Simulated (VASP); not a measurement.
# Te2Mo in VASP: single point with PBE+D3(BJ)

Aim: the single point of Te2Mo with PBE+D3(BJ).

Program: VASP 6.6.1. These are calculated values, not measurements. Logs are shortened: lines on timing, memory, paths and dates and some standing lists are left out, and cuts for length are marked.

**1. The cell of the first run**

The cell holds a slab with vacuum, 3 atoms: a = 3.507 Å, b = 3.507 Å, c = 24.781 Å, α = 90.00°, β = 90.00°, γ = 120.00°.

**2. Single point, PBE+D3(BJ)**

The input, INCAR:

```
SYSTEM = Te2Mo
ALGO = Normal ; DIPOL = 0.5 0.5 0.255
EDIFF = 1E-6 ; ENCUT = 400
GGA = PE ; GGA_COMPAT = .False.
IDIPOL = 3 ; ISIF = 2
ISMEAR = 0 ; IVDW = 12
LASPH = .True. ; LCHARG = .False.
LDIPOL = .True. ; LREAL = .False.
LWAVE = .False. ; NBANDS = 20
NELM = 120 ; NELMDL = -8
PREC = Accurate ; SIGMA = 0.05
```

The input, KPOINTS:

```
k-points
0
Gamma
  9 9 1
  0 0 0
```

The input, POSCAR:

```
Te2Mo
1.0
    3.5072172215      0.0000000000      0.0000000000
   -1.7536086108      3.0373392105      0.0000000000
    0.0000000000      0.0000000000     24.7814195648
Mo Te
1 2
Direct
    0.0000000000      0.0000000000      0.2548928657
    0.3333333333      0.6666666667      0.3281980711
    0.3333333333      0.6666666667      0.1815876604
```

Potentials or basis: VASP PAW PBE potentials, release 64 (Mo_sv, Te).

Run with:

```bash
$ cat potpaw_PBE.64/Mo_sv/POTCAR potpaw_PBE.64/Te/POTCAR > POTCAR
$ mpirun -np 1 vasp_std > vasp.out
```

OUTCAR:

```text
SYSTEM = Te2Mo
   EDIFF = 1E-6
   ENCUT = 400
   GGA = PE
   ISIF = 2
   ISMEAR = 0
   IVDW = 12
   LASPH = .True.
   LREAL = .False.
   NELM = 120
   NELMDL = -8
   PREC = Accurate
 IVDW          = 12

 ion  position               nearest neighbor table
   1  0.000  0.000  0.255-   3 2.72   3 2.72   3 2.72   2 2.72   2 2.72   2 2.72
   2  0.333  0.667  0.328-   1 2.72   1 2.72   1 2.72   3 3.63
   3  0.333  0.667  0.182-   1 2.72   1 2.72   1 2.72   2 3.63

  LATTYP: Found a hexagonal cell.
 ALAT       =     3.5072172215
 C/A-ratio  =     7.0658353902

  Lattice vectors:

 A1 = (   3.5072172215,   0.0000000000,   0.0000000000)
 A2 = (  -1.7536086108,   3.0373392105,   0.0000000000)
 A3 = (   0.0000000000,   0.0000000000,  24.7814195648)

Analysis of symmetry for initial positions (statically):
=====================================================================
 Subroutine PRICEL returns:
 Original cell was already a primitive cell.

 Routine SETGRP: Setting up the symmetry group for a
 hexagonal supercell.

 Subroutine GETGRP returns: Found 12 space group operations
 (whereof  6 operations were pure point group operations)
 out of a pool of 24 trial point group operations.

The static configuration has the point symmetry C_3v.
 The point group associated with its full space group is D_3h.

Analysis of symmetry for dynamics (positions and initial velocities):
=====================================================================
 Subroutine PRICEL returns:
 Original cell was already a primitive cell.

 Routine SETGRP: Setting up the symmetry group for a
 hexagonal supercell.

 Subroutine GETGRP returns: Found 12 space group operations
 (whereof  6 operations were pure point group operations)
 out of a pool of 24 trial point group operations.

The dynamic configuration has the point symmetry C_3v.
 The point group associated with its full space group is D_3h.

 Subroutine INISYM returns: Found 12 space group operations
 (whereof  6 operations are pure point group operations),
 and found     1 'primitive' translations

----------------------------------------------------------------------------------------

                                     Primitive cell

  volume of cell :     263.9868

  direct lattice vectors                    reciprocal lattice vectors
     3.507217221  0.000000000  0.000000000     0.285126337  0.164617768  0.000000000
    -1.753608611  3.037339210  0.000000000     0.000000000  0.329235535  0.000000000
[... 81 lines left out ...]
   ISYM   =      2    0-nonsym 1-usesym 2-fastsym
   POTIM  = 0.5000    time-step for ionic-motion
   TEBEG  =    0.0;   TEEND  =   0.0 temperature during run
   PSTRESS=    0.0 pullay stress
   NELECT =      26.0000    total number of electrons
   NUPDOWN=      -1.0000    fix difference up-down
   EMIN   =  10.00;   EMAX   =-10.00  energy-range for DOS
   EFERMI =   0.00;   METHOD = LEGACY
   ISMEAR =     0;   SIGMA  =   0.05  broadening in eV -4-tet -1-fermi 0-gaus
   EFERMI_NEDOS =   21; number of points for ismear=-14 and -15
   IALGO  =     38    algorithm
   IMIX   =      4    mixing-type and parameters
     AMIX     =   0.40;   BMIX     =  1.00
     AMIX_MAG =   1.60;   BMIX_MAG =  1.00
  volume/ion in A,a.u.               =      88.00       593.82
  Fermi-wavevector in a.u.,A,eV,Ry     =   0.756029  1.428688  7.776820  0.571580
  Thomas-Fermi vector in A             =   1.854057
   LORBIT       =      0    0 simple, 1 ext, 2 COOP (PROOUT), +10 PAW based schemes
   GGA     = PE    functional components
   LHFCALC =     F    Hartree Fock is set to
   AEXX    =    0.0000 exact exchange contribution
   IVDW    =    12    specifies the selected vdW correction
   LEPSILON=     F    determine dielectric tensor
   LRPA    =     F    only Hartree local field effects (RPA)
 non-spin polarized calculation
 Gauss-broadening in eV      SIGMA  =   0.05
  energy-cutoff  :      400.00
  volume of cell :      263.99
 maximum number of plane-waves:      4810
 NGX is ok and might be reduce to    24
   NGX = 11   NGY = 11   NGZ = 81

 dipolmoment           0.000000      0.000000     -0.000001 electrons x Angstroem

 number of electron      26.0000002 magnetization

 dipolmoment           0.000000      0.000000      0.000002 electrons x Angstroem

 Free energy of the ion-electron system (eV)
  ---------------------------------------------------
  ext. energy  EPLUGINS =         0.00000000
  ---------------------------------------------------
  free energy    TOTEN  =       -18.00884133 eV

  energy without entropy =      -18.00884133  energy(sigma->0) =      -18.00884133

 E-fermi :  -0.9036     XC(G=0):  -3.4231

 val. band max:       -1.1941365109   @ k =   0.3333   0.3333   0.0000
 cond. band min:      -0.0127813059   @ k =   0.3333   0.3333   0.0000
 fundamental gap:      1.1813552050
 Fermi energy:        -0.9035626557

 k-point     1 :       0.0000    0.0000    0.0000
  band No.  band energies     occupation
      1     -61.8468      2.00000
      2     -36.0241      2.00000
      3     -35.8833      2.00000
      4     -35.8833      2.00000
      5     -13.8860      2.00000
      6     -12.9561      2.00000
[... 265 lines left out ...]
     19       3.9364      0.00000
     20       6.1007      0.00000

------------------------ aborting loop because EDIFF is reached ----------------------------------------

 vacuum level on the upper side and lower side of the slab       (xc-potential included)        -0.007        -0.007

 Edisp (eV)   -1.20032

 E8    (eV) :    -0.5840

  FORCE on cell =-STRESS in cart. coord.  units (eV):
  Direction    XX          YY          ZZ          XY          YZ          ZX
  --------------------------------------------------------------------------------------
  -------------------------------------------------------------------------------------
  Total      -0.17961    -0.17961    -0.10456     0.00000     0.00000     0.00000
  in kB      -1.09010    -1.09010    -0.63461     0.00000     0.00000     0.00000
  external pressure =       -0.94 kB  Pullay stress =        0.00 kB

 VOLUME and BASIS-vectors are now :
 -----------------------------------------------------------------------------
  energy-cutoff  :      400.00
  volume of cell :      263.99
      direct lattice vectors                 reciprocal lattice vectors
     3.507217221  0.000000000  0.000000000     0.285126337  0.164617768  0.000000000
    -1.753608611  3.037339210  0.000000000     0.000000000  0.329235535  0.000000000
     0.000000000  0.000000000 24.781419565     0.000000000  0.000000000  0.040352813

 POSITION                                       TOTAL-FORCE (eV/Angst)
 -----------------------------------------------------------------------------------
      0.00000      0.00000      6.31661        -0.000000      0.000000     -0.000000
     -0.00000      2.02489      8.13321        -0.000000      0.000000      0.002150
     -0.00000      2.02489      4.50000         0.000000     -0.000000     -0.002150
 -----------------------------------------------------------------------------------
    total drift:                                0.000000     -0.000000     -0.000008

  FREE ENERGIE OF THE ION-ELECTRON SYSTEM (eV)
  ---------------------------------------------------
  free  energy   TOTEN  =       -19.2091574062 eV

  energy  without entropy=      -19.2091574062  energy(sigma->0) =      -19.20915741

 vacuum level on the upper side and lower side of the slab         3.639         3.639
```

OSZICAR:

```text
N       E                     dE             d eps       ncg     rms          rms(c)
DAV:   1     0.108877796484E+03    0.10888E+03   -0.11353E+04   672   0.794E+02
DAV:   2    -0.990662761833E+01   -0.11878E+03   -0.11645E+03   644   0.176E+02
DAV:   3    -0.184876400332E+02   -0.85810E+01   -0.84965E+01   656   0.404E+01
[... 17 lines left out ...]
DAV:  21    -0.180088195737E+02   -0.35300E-04   -0.72786E-07   496   0.246E-03    0.111E-03
DAV:  22    -0.180088337747E+02   -0.14201E-04   -0.34347E-07   496   0.146E-03    0.811E-04
DAV:  23    -0.180088396140E+02   -0.58392E-05   -0.11555E-07   420   0.104E-03    0.378E-04
DAV:  24    -0.180088409696E+02   -0.13557E-05   -0.29720E-08   356   0.580E-04    0.185E-04
DAV:  25    -0.180088413294E+02   -0.35979E-06   -0.63636E-09   316   0.254E-04
   1 F= -.19209157E+02 E0= -.19209157E+02  d E =-.149760E-17
```

stdout:

```text
POSCAR found type information on POSCAR MoTe
 POSCAR found :  2 types and       3 ions
 scaLAPACK will be used
 LDA part: xc-table for (Slater+PW92), standard interpolation
 POSCAR, INCAR and KPOINTS ok, starting setup
 FFT: planning ... GRIDC
 FFT: planning ... GRID_SOFT
 FFT: planning ... GRID
 WAVECAR not read
 entering main loop
```

It took 73 s on 1 thread of Intel Xeon 8481C, shared host; peak memory 0.3 GiB.

Results:

```
Free energy                : -19.2092 eV
Band gap on the k mesh     : 1.18 eV
Dispersion energy per atom : -0.400 eV
```

Forces on the atoms (eV/Å):
```
Mo   0.000  0.000  0.000
Te   0.000  0.000  0.002
Te   0.000  0.000 -0.002
```

Levels at points of the mesh, in eV from the valence-band top:
```tsv
k point	band 10	band 11	band 12	band 13	band 14	band 15	band 16	band 17
(0.00, 0.00, 0.00)	-1.60	-0.83	-0.83	-0.57	3.19	3.19	3.47	3.47
```

Caveat: spin-orbit coupling is left out, which moves the levels of the heavy elements.
